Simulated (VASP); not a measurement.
## CuSi16C16 (a cell with a defect): single point with PBE

System: CuSi16C16 (a cell with a defect).

```
Si C Cu
1.0
     6.18792    0.00000    0.00000
    -3.09396    5.35890    0.00000
     0.00000    0.00000   10.12878
Si C Cu
16 16 1
Direct
  0.33568 0.16507 0.94675
  0.16674 0.33397 0.43871
  0.99023 0.98101 0.68105
  0.99832 0.99708 0.19065
  0.33564 0.67181 0.94674
  0.16882 0.83500 0.43695
  0.99027 0.51045 0.68106
  0.99829 0.50240 0.19067
  0.82893 0.16507 0.94675
  0.66570 0.33191 0.43695
  0.50008 0.00065 0.68774
  0.50009 0.00065 0.19452
  0.83342 0.66730 0.94828
  0.66572 0.83502 0.43696
  0.51971 0.51051 0.68105
  0.50363 0.50242 0.19066
  0.34116 0.15965 0.74799
  0.16674 0.33396 0.25044
  0.99922 0.99889 0.49795
  0.99894 0.99831 0.00345
  0.34104 0.68271 0.74801
  0.16761 0.83438 0.25108
  0.99920 0.50151 0.49796
  0.99891 0.50178 0.00347
  0.81802 0.15962 0.74799
  0.66630 0.33313 0.25109
  0.50008 0.00064 0.49975
  0.50010 0.00064 0.00827
  0.83341 0.66730 0.75307
  0.66633 0.83442 0.25109
  0.50182 0.50153 0.49795
  0.50240 0.50181 0.00345
  0.16675 0.33394 0.79399
```

```json
{
 "Program": "VASP 6.6.1",
 "Task": "single point",
 "Functional": "PBE",
 "Potentials or basis": "VASP PAW PBE potentials, release 64 (Si, C, Cu)",
 "Cutoff": "520 eV",
 "k mesh": "1 × 1 × 1",
 "Occupations": "fermi-dirac, width 0.01 eV",
 "Spin": "collinear spin",
 "Fixed moment": "1 μB",
 "Dipole correction": "no",
 "Further INCAR settings": "LREAL = Auto; ALGO = Normal; EDIFF = 1e-06; NBANDS = 96"
}
```

| Item | Value |
| --- | --- |
| Pressure | 10.4 GPa |
| Largest force | 0.047 eV/Å |
| Net moment | 1.00 μB per cell |
| Site moments | Si +0.01, +0.00 (each value once); C +0.00, +0.01, -0.00, +0.03, +0.05 (each value once); Cu +0.09 μB |
| Valence electrons inside the program's atomic spheres | Si 1.64, 1.67, 1.66, 1.65 (each value once); C 2.54, 2.56, 2.58, 2.57, 2.59, 2.61, 2.62 (each value once); Cu 10.66 |

Forces on the atoms (eV/Å):
```
Si  -0.004  0.004 -0.004
Si   0.000 -0.001  0.015
Si   0.005  0.009  0.003
Si  -0.002 -0.010 -0.001
Si   0.001 -0.006 -0.002
Si  -0.001  0.000  0.004
Si   0.004 -0.003  0.001
Si  -0.009  0.007 -0.002
Si   0.004  0.003 -0.002
Si   0.000  0.003  0.004
Si  -0.001  0.000  0.012
Si   0.000  0.000  0.013
Si  -0.001  0.000  0.014
Si  -0.001  0.001  0.002
Si  -0.005 -0.008  0.003
Si   0.007  0.008 -0.002
C    0.022 -0.015 -0.010
C    0.000 -0.002 -0.008
C   -0.003  0.006  0.005
C    0.001  0.009 -0.018
C    0.004  0.033 -0.010
C    0.000 -0.001 -0.007
C    0.005  0.000 -0.002
C    0.005 -0.004 -0.022
C   -0.026 -0.017 -0.011
C   -0.001 -0.005 -0.003
C    0.002 -0.003 -0.001
C   -0.002  0.002  0.008
C   -0.002  0.001 -0.002
C    0.004 -0.006 -0.007
C   -0.001  0.000  0.002
C   -0.004 -0.006 -0.021
Cu  -0.001  0.001  0.047
```

Stress tensor (GPa, compression positive):
```
15.26  0.00  0.00
 0.00 15.25  0.00
 0.00  0.00  0.71
```

Run time: 2.6 min on 1 thread of Intel Xeon 8481C, with other jobs on the host, peak memory 0.55 GiB.

Caveat: the k points lie up to 1.17 Å⁻¹ apart, too coarse for converged energies, forces and pressures; the total moment is fixed, so each spin has its own Fermi level and the state may be an excited one.
